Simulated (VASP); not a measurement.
# Na (Fd-3m) in VASP: a series of runs

Na is run at these levels: PBE; tasks: electric field gradients.

All numbers are computed with VASP 6.6.1; they aren't measurements. Logs are shortened: lines on timing, memory, paths and dates and some standing lists are left out, and cuts for length are marked.

## (1) The cell of the first run

The structure is cubic, space group Fd-3m (No. 227). Conventional cell: a = 7.421 Å, b = 7.421 Å, c = 7.421 Å, α = 90.00°, β = 90.00°, γ = 90.00°. Na (site symmetry -43m) has 4 Na at 3.21 Å within 4.2 Å.

This isn't the form of Na at room conditions, which is bcc.

## (2) Electric field gradients, PBE (51.09 Å³/atom)

Contents of INCAR:

```
ALGO = Normal
EDIFF = 1E-8
ENCUT = 520
GGA = PE
ISIF = 2
ISMEAR = -1
LASPH = T
LCHARG = F
LEFG = T
LREAL = F
LWAVE = F
NBANDS = 14
NELM = 80
PREC = Accurate
SIGMA = 0.03
```

Contents of KPOINTS:

```
k-points
0
Gamma
  10 10 10
```

Contents of POSCAR:

```
Na
1.0
    0.0000000000      3.7107174696      3.7107174696
    3.7107174696      0.0000000000      3.7107174696
    3.7107174696      3.7107174696      0.0000000000
Na
2
Direct
    0.0000000000      0.0000000000      0.0000000000
    0.2500000000      0.2500000000      0.2500000000
```

Potentials or basis: VASP PAW PBE potentials, release 64 (Na_pv).

Started as:

```
$ cat potpaw_PBE.64/Na_pv/POTCAR > POTCAR
$ mpirun -np 1 vasp_std > vasp.out
```

OUTCAR:

```text
EDIFF = 1E-8
   ENCUT = 520
   GGA = PE
   ISIF = 2
   ISMEAR = -1
   LASPH = T
   LREAL = F
   NELM = 80
   PREC = Accurate

 ion  position               nearest neighbor table
   1  0.000  0.000  0.000-
   2  0.250  0.250  0.250-

  LATTYP: Found a face centered cubic cell.
 ALAT       =     7.4214349392

  Lattice vectors:

 A1 = (   0.0000000000,   3.7107174696,   3.7107174696)
 A2 = (   3.7107174696,   0.0000000000,   3.7107174696)
 A3 = (   3.7107174696,   3.7107174696,   0.0000000000)

Analysis of symmetry for initial positions (statically):
=====================================================================
 Subroutine PRICEL returns:
 Original cell was already a primitive cell.

 Routine SETGRP: Setting up the symmetry group for a
 face centered cubic supercell.

 Subroutine GETGRP returns: Found 48 space group operations
 (whereof 24 operations were pure point group operations)
 out of a pool of 48 trial point group operations.

The static configuration has the point symmetry T_d .
 The point group associated with its full space group is O_h .

Analysis of symmetry for dynamics (positions and initial velocities):
=====================================================================
 Subroutine PRICEL returns:
 Original cell was already a primitive cell.

 Routine SETGRP: Setting up the symmetry group for a
 face centered cubic supercell.

 Subroutine GETGRP returns: Found 48 space group operations
 (whereof 24 operations were pure point group operations)
 out of a pool of 48 trial point group operations.

The dynamic configuration has the point symmetry T_d .
 The point group associated with its full space group is O_h .

 Subroutine INISYM returns: Found 48 space group operations
 (whereof 24 operations are pure point group operations),
 and found     1 'primitive' translations

----------------------------------------------------------------------------------------

                                     Primitive cell

  volume of cell :     102.1889

  direct lattice vectors                    reciprocal lattice vectors
     0.000000000  3.710717470  3.710717470    -0.134744831  0.134744831  0.134744831
     3.710717470  0.000000000  3.710717470     0.134744831 -0.134744831  0.134744831
     3.710717470  3.710717470  0.000000000     0.134744831  0.134744831 -0.134744831

[... 134 lines left out ...]
 fundamental gap:      0.0796871710
 Fermi energy:        -0.4542620913

 k-point     1 :       0.0000    0.0000    0.0000
  band No.  band energies     occupation
      1     -25.8890      2.00000
      2     -25.8890      2.00000
      3     -25.8890      2.00000
      4     -25.8480      2.00000
      5     -25.8480      2.00000
      6     -25.8480      2.00000
      7      -3.1301      2.00000
      8       4.3041      0.00000
      9       4.3041      0.00000
     10       4.3041      0.00000
     11       4.6104      0.00000
     12       4.6105      0.00000
     13       4.6105      0.00000
     14       6.4059      0.00000
[... 377 lines left out ...]
      1     -25.8963      2.00000
      2     -25.8959      2.00000
      3     -25.8784      2.00000
      4     -25.8595      2.00000
      5     -25.8413      2.00000
      6     -25.8411      2.00000
      7      -1.7319      2.00000
      8       1.2979      0.00000
      9       1.6487      0.00000
     10       2.2829      0.00000
     11       2.9602      0.00000
     12       3.6941      0.00000
     13       7.2987      0.00000
     14       7.8655      0.00000

 [... further k-points ...]

------------------------ aborting loop because EDIFF is reached ----------------------------------------

  FORCE on cell =-STRESS in cart. coord.  units (eV):
  Direction    XX          YY          ZZ          XY          YZ          ZX
  --------------------------------------------------------------------------------------
  -------------------------------------------------------------------------------------
  Total        0.1295325      0.1295325      0.1295325      0.0000000      0.0000000      0.0000000
  in kB        2.0308861      2.0308861      2.0308861      0.0000000      0.0000000      0.0000000
  external PRESSURE =       2.0308861 kB  Pullay stress =       0.0000000 kB

 VOLUME and BASIS-vectors are now :
 -----------------------------------------------------------------------------
  energy-cutoff  :      520.00
  volume of cell :      102.19
      direct lattice vectors                 reciprocal lattice vectors
     0.000000000  3.710717470  3.710717470    -0.134744831  0.134744831  0.134744831
     3.710717470  0.000000000  3.710717470     0.134744831 -0.134744831  0.134744831
     3.710717470  3.710717470  0.000000000     0.134744831  0.134744831 -0.134744831

 POSITION                                       TOTAL-FORCE (eV/Angst)
 -----------------------------------------------------------------------------------
      0.00000      0.00000      0.00000        -0.000000     -0.000000     -0.000000
      1.85536      1.85536      1.85536         0.000000      0.000000      0.000000
 -----------------------------------------------------------------------------------
    total drift:                               -0.000000     -0.000000      0.000000

  FREE ENERGIE OF THE ION-ELECTRON SYSTEM (eV)
  ---------------------------------------------------
  free  energy   TOTEN  =        -1.9457699914 eV

  energy  without entropy=       -1.9429092544  energy(sigma->0) =       -1.94433962

 Electric field gradients (V/A^2)
---------------------------------------------------------------------
 ion       V_xx      V_yy      V_zz      V_xy      V_xz      V_yz
---------------------------------------------------------------------
   1      -0.000     0.000     0.000    -0.000    -0.000    -0.000
   2      -0.000    -0.000     0.000    -0.000    -0.000    -0.000
---------------------------------------------------------------------

 Electric field gradients after diagonalization (V/A^2)
 (convention: |V_zz| > |V_xx| > |V_yy|)
----------------------------------------------------------------------
 ion       V_xx      V_yy      V_zz     asymmetry (V_yy - V_xx)/ V_zz
----------------------------------------------------------------------
   1       0.000     0.000    -0.001       0.000
   2       0.000     0.000    -0.001       0.000
----------------------------------------------------------------------

           NMR quadrupolar parameters

 Cq : quadrupolar parameter    Cq=e*Q*V_zz/h
 eta: asymmetry parameters     (V_yy - V_xx)/ V_zz
 Q  : nuclear electric quadrupole moment in mb (millibarn)
----------------------------------------------------------------------
 ion       Cq(MHz)       eta       Q (mb)
----------------------------------------------------------------------
   1      -0.000       0.000       1.000
   2      -0.000       0.000       1.000
----------------------------------------------------------------------
```

Run time: 42 s. Hardware: 1 thread of Oxide Virtual Turin-like, shared host; peak memory 0.21 GiB.

Results:

```
Free energy                             : -1.9458 eV
Pressure                                : 0.2 GPa
Band gap on the k mesh                  : zero (bands 7 and 8 overlap by 0.74 eV)
Largest electric field gradient by atom : under 0.05 V/Å² on every atom
```

Levels at points of the mesh, in eV from the Fermi level:
```tsv
k point	band 4	band 5	band 6	band 7	band 8	band 9	band 10	band 11
(0.00, 0.00, 0.00)	-25.39	-25.39	-25.39	-2.68	4.76	4.76	4.76	5.06
(0.50, 0.00, 0.00)	-25.40	-25.39	-25.39	-0.84	-0.36	4.01	4.01	4.72
(0.50, 0.50, 0.00)	-25.41	-25.39	-25.39	0.04	0.04	2.47	2.47	3.10
```

## (3) Electric field gradients, PBE (53.24 Å³/atom)

This run uses another cell than the first one, of 53.24 Å³/atom.

Contents of INCAR:

```
PREC = Accurate
ENCUT = 520
EDIFF = 1E-8
ISMEAR = -1
SIGMA = 0.03
LREAL = False
LASPH = True
NELM = 100
ALGO = Normal
ISIF = 2
LWAVE = False
LCHARG = False
GGA = PE
LEFG = True
NBANDS = 14
```

Contents of KPOINTS:

```
Automatic mesh
0
Gamma
  10 10 10
```

Contents of POSCAR:

```
Na
1.0
    0.0000000000      3.7619554434      3.7619554434
    3.7619554434      0.0000000000      3.7619554434
    3.7619554434      3.7619554434      0.0000000000
Na
2
Direct
    0.0000000000      0.0000000000      0.0000000000
    0.2500000000      0.2500000000      0.2500000000
```

Potentials or basis: VASP PAW PBE potentials, release 64 (Na_pv).

Started as:

```
$ cat potpaw_PBE.64/Na_pv/POTCAR > POTCAR
$ mpirun -np 1 vasp_std > vasp.out
```

OUTCAR:

```text
PREC = Accurate
   ENCUT = 520
   EDIFF = 1E-8
   ISMEAR = -1
   LREAL = False
   LASPH = True
   NELM = 100
   ISIF = 2
   GGA = PE

 ion  position               nearest neighbor table
   1  0.000  0.000  0.000-
   2  0.250  0.250  0.250-

  LATTYP: Found a face centered cubic cell.
 ALAT       =     7.5239108868

  Lattice vectors:

 A1 = (   0.0000000000,   3.7619554434,   3.7619554434)
 A2 = (   3.7619554434,   0.0000000000,   3.7619554434)
 A3 = (   3.7619554434,   3.7619554434,   0.0000000000)

Analysis of symmetry for initial positions (statically):
=====================================================================
 Subroutine PRICEL returns:
 Original cell was already a primitive cell.

 Routine SETGRP: Setting up the symmetry group for a
 face centered cubic supercell.

 Subroutine GETGRP returns: Found 48 space group operations
 (whereof 24 operations were pure point group operations)
 out of a pool of 48 trial point group operations.

The static configuration has the point symmetry T_d .
 The point group associated with its full space group is O_h .

Analysis of symmetry for dynamics (positions and initial velocities):
=====================================================================
 Subroutine PRICEL returns:
 Original cell was already a primitive cell.

 Routine SETGRP: Setting up the symmetry group for a
 face centered cubic supercell.

 Subroutine GETGRP returns: Found 48 space group operations
 (whereof 24 operations were pure point group operations)
 out of a pool of 48 trial point group operations.

The dynamic configuration has the point symmetry T_d .
 The point group associated with its full space group is O_h .

 Subroutine INISYM returns: Found 48 space group operations
 (whereof 24 operations are pure point group operations),
 and found     1 'primitive' translations

----------------------------------------------------------------------------------------

                                     Primitive cell

  volume of cell :     106.4807

  direct lattice vectors                    reciprocal lattice vectors
     0.000000000  3.761955443  3.761955443    -0.132909602  0.132909602  0.132909602
     3.761955443  0.000000000  3.761955443     0.132909602 -0.132909602  0.132909602
     3.761955443  3.761955443  0.000000000     0.132909602  0.132909602 -0.132909602

  length of vectors
     5.320208409  5.320208409  5.320208409     0.230206183  0.230206183  0.230206183

  position of ions in fractional coordinates (direct lattice)
     0.000000000  0.000000000  0.000000000
     0.250000000  0.250000000  0.250000000

  ion indices of the primitive-cell ions
   primitive index   ion index
                 1           1
                 2           2

----------------------------------------------------------------------------------------

 KPOINTS: Automatic mesh

Automatic generation of k-mesh.
 Grid dimensions read from file:
 generate k-points for:   10   10   10

 Generating k-lattice:

[... 73 lines left out ...]
   NUPDOWN=      -1.0000    fix difference up-down
   EMIN   =  10.00;   EMAX   =-10.00  energy-range for DOS
   EFERMI =   0.00;   METHOD = LEGACY
   ISMEAR =    -1;   SIGMA  =   0.03  broadening in eV -4-tet -1-fermi 0-gaus
   EFERMI_NEDOS =   21; number of points for ismear=-14 and -15
   IALGO  =     38    algorithm
   IMIX   =      4    mixing-type and parameters
     AMIX     =   0.40;   BMIX     =  1.00
     AMIX_MAG =   1.60;   BMIX_MAG =  1.00
  volume/ion in A,a.u.               =      53.24       359.28
  Fermi-wavevector in a.u.,A,eV,Ry     =   0.832455  1.573111  9.428573  0.692981
  Thomas-Fermi vector in A             =   1.945513
   LORBIT       =      0    0 simple, 1 ext, 2 COOP (PROOUT), +10 PAW based schemes
   GGA     = PE    functional components
   LHFCALC =     F    Hartree Fock is set to
   AEXX    =    0.0000 exact exchange contribution
   IVDW    =     0    specifies the selected vdW correction
   LEPSILON=     F    determine dielectric tensor
   LRPA    =     F    only Hartree local field effects (RPA)
 non-spin polarized calculation
  energy-cutoff  :      520.00
  volume of cell :      106.48
 maximum number of plane-waves:      2884
   NGX = 19   NGY = 19   NGZ = 19

 number of electron      13.9999996 magnetization

 Free energy of the ion-electron system (eV)
  ---------------------------------------------------
  ext. energy  EPLUGINS =         0.00000000
  ---------------------------------------------------
  free energy    TOTEN  =        -1.94944461 eV

  energy without entropy =       -1.94677123  energy(sigma->0) =       -1.94810792

 E-fermi :  -0.5533     XC(G=0):  -5.5456

 val. band max:       -0.6157794194   @ k =  -0.3000   0.4000   0.1000
 cond. band min:      -0.5415957816   @ k =  -0.3000   0.4000   0.2000
 fundamental gap:      0.0741836378
 Fermi energy:        -0.5532811259

 k-point     1 :       0.0000    0.0000    0.0000
  band No.  band energies     occupation
      1     -25.9766      2.00000
      2     -25.9766      2.00000
      3     -25.9766      2.00000
      4     -25.9404      2.00000
      5     -25.9404      2.00000
      6     -25.9404      2.00000
      7      -3.1459      2.00000
      8       4.0877      0.00000
      9       4.0877      0.00000
     10       4.0877      0.00000
     11       4.4060      0.00000
     12       4.4060      0.00000
     13       4.4060      0.00000
     14       6.1386      0.00000
[... 377 lines left out ...]
      1     -25.9829      2.00000
      2     -25.9827      2.00000
      3     -25.9672      2.00000
      4     -25.9505      2.00000
      5     -25.9346      2.00000
      6     -25.9343      2.00000
      7      -1.7893      2.00000
      8       1.1413      0.00000
      9       1.5227      0.00000
     10       2.1275      0.00000
     11       2.8045      0.00000
     12       3.5122      0.00000
     13       7.0316      0.00000
     14       7.5531      0.00000

 [... further k-points ...]
[... 5 lines left out ...]
  --------------------------------------------------------------------------------------
  -------------------------------------------------------------------------------------
  Total        0.0410018      0.0410018      0.0410018     -0.0000000      0.0000000     -0.0000000
  in kB        0.6169394      0.6169394      0.6169394     -0.0000000      0.0000000     -0.0000000
  external PRESSURE =       0.6169394 kB  Pullay stress =       0.0000000 kB

 VOLUME and BASIS-vectors are now :
 -----------------------------------------------------------------------------
  energy-cutoff  :      520.00
  volume of cell :      106.48
      direct lattice vectors                 reciprocal lattice vectors
     0.000000000  3.761955443  3.761955443    -0.132909602  0.132909602  0.132909602
     3.761955443  0.000000000  3.761955443     0.132909602 -0.132909602  0.132909602
     3.761955443  3.761955443  0.000000000     0.132909602  0.132909602 -0.132909602

 POSITION                                       TOTAL-FORCE (eV/Angst)
 -----------------------------------------------------------------------------------
      0.00000      0.00000      0.00000        -0.000000     -0.000000     -0.000000
      1.88098      1.88098      1.88098         0.000000      0.000000      0.000000
 -----------------------------------------------------------------------------------
    total drift:                               -0.000000     -0.000000      0.000000

  FREE ENERGIE OF THE ION-ELECTRON SYSTEM (eV)
  ---------------------------------------------------
  free  energy   TOTEN  =        -1.9494446092 eV

  energy  without entropy=       -1.9467712325  energy(sigma->0) =       -1.94810792

 Electric field gradients (V/A^2)
---------------------------------------------------------------------
 ion       V_xx      V_yy      V_zz      V_xy      V_xz      V_yz
---------------------------------------------------------------------
   1      -0.000    -0.000    -0.000    -0.003    -0.003    -0.003
   2       0.000    -0.000    -0.000    -0.003    -0.003    -0.003
---------------------------------------------------------------------

 Electric field gradients after diagonalization (V/A^2)
 (convention: |V_zz| > |V_xx| > |V_yy|)
----------------------------------------------------------------------
 ion       V_xx      V_yy      V_zz     asymmetry (V_yy - V_xx)/ V_zz
----------------------------------------------------------------------
   1       0.003     0.003    -0.005       0.000
   2       0.003     0.003    -0.005       0.000
----------------------------------------------------------------------

           NMR quadrupolar parameters

 Cq : quadrupolar parameter    Cq=e*Q*V_zz/h
 eta: asymmetry parameters     (V_yy - V_xx)/ V_zz
 Q  : nuclear electric quadrupole moment in mb (millibarn)
----------------------------------------------------------------------
 ion       Cq(MHz)       eta       Q (mb)
----------------------------------------------------------------------
   1      -0.000       0.000       1.000
   2      -0.000       0.000       1.000
----------------------------------------------------------------------
```

OSZICAR:

```text
N       E                     dE             d eps       ncg     rms          rms(c)
DAV:   1     0.938873324909E+02    0.93887E+02   -0.73326E+03  1340   0.858E+02
DAV:   2     0.169341137445E+01   -0.92194E+02   -0.91515E+02  1340   0.253E+02
DAV:   3    -0.189474226867E+01   -0.35882E+01   -0.35854E+01  1694   0.606E+01
DAV:   4    -0.195076633460E+01   -0.56024E-01   -0.56021E-01  1454   0.795E+00
DAV:   5    -0.195220508339E+01   -0.14387E-02   -0.14387E-02  1718   0.134E+00    0.182E-01
DAV:   6    -0.195063897030E+01    0.15661E-02   -0.11122E-03  1722   0.350E-01    0.120E-01
DAV:   7    -0.194944534439E+01    0.11936E-02   -0.20877E-03  1764   0.356E-01    0.198E-02
DAV:   8    -0.194944371509E+01    0.16293E-05   -0.20974E-04  1634   0.203E-01    0.608E-03
DAV:   9    -0.194944317992E+01    0.53517E-06   -0.75844E-06  1774   0.428E-02    0.256E-03
DAV:  10    -0.194944476675E+01   -0.15868E-05   -0.15806E-06  1478   0.932E-03    0.647E-04
DAV:  11    -0.194944468660E+01    0.80155E-07   -0.46342E-08  1550   0.294E-03    0.355E-04
DAV:  12    -0.194944460982E+01    0.76780E-07   -0.94879E-09  1586   0.100E-03    0.349E-05
DAV:  13    -0.194944460925E+01    0.57003E-09   -0.15391E-10   808   0.120E-04
   1 F= -.19494446E+01 E0= -.19481079E+01  d E =-.267338E-02
```

It took 44 s on 1 thread of Oxide Virtual Turin-like, shared host; peak memory 0.21 GiB.

Results:

- Free energy: -1.9494 eV
- Pressure: 0.1 GPa
- Band gap on the k mesh: zero (bands 7 and 8 overlap by 0.68 eV)
- Largest electric field gradient by atom: under 0.05 V/Å² on every atom

(Part 1 of 2 ends here.)

The gap in the log of VASP goes by the Fermi energy; the results here count the filled bands.